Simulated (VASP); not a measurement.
A run of VASP 6.6.1:

File POSCAR:

```
HfO2
1.0
    3.6048170736      0.0000000000      0.0000000000
    0.0000000000      3.6048170736      0.0000000000
    0.0000000000      0.0000000000      5.2654834881
Hf O
2 4
Direct
    0.7500000000      0.2500000000      0.7500000000
    0.2500000000      0.7500000000      0.2500000000
    0.2500000000      0.2500000000      0.0568389277
    0.2500000000      0.2500000000      0.5568389277
    0.7500000000      0.7500000000      0.9431610723
    0.7500000000      0.7500000000      0.4431610723
```

File INCAR.step1:

```
PREC = Accurate ; ENCUT = 660
ISMEAR = 0 ; SIGMA = 0.02
LREAL = False ; LASPH = True
NELM = 120 ; NBANDS = 31
GGA = PE ; ALGO = Normal
EDIFF = 1E-5 ; LWAVE = True
LCHARG = False ; GGA_COMPAT = False
```

File INCAR.step2:

```
PREC = Accurate ; ENCUT = 660
EDIFF = 1E-6 ; ISMEAR = 0
SIGMA = 0.02 ; LREAL = False
LASPH = True ; NELM = 120
ALGO = Normal ; ISIF = 2
LWAVE = False ; LCHARG = False
METAGGA = R2SCAN ; LMIXTAU = True
NBANDS = 31 ; ISTART = 1
GGA_COMPAT = False
```

File KPOINTS:

```
regular mesh
0
Gamma
  6 6 4
```

Potentials or basis: VASP PAW PBE potentials, release 64 (Hf_pv, O).

Launch:

```console
$ cat potpaw_PBE.64/Hf_pv/POTCAR potpaw_PBE.64/O/POTCAR > POTCAR
$ cp INCAR.step1 INCAR
$ mpirun -np 1 vasp_std > vasp.out
$ cp INCAR.step2 INCAR
$ mpirun -np 1 vasp_std > vasp.out
```

Hardware: 1 thread of Intel Xeon 8481C, on a shared host.

**Question.** Estimate the wall time of this run.

**Answer.** Wall time 10 min on 1 thread of Intel Xeon 8481C (shared host), peak memory 0.25 GiB. Counts: k points 30.
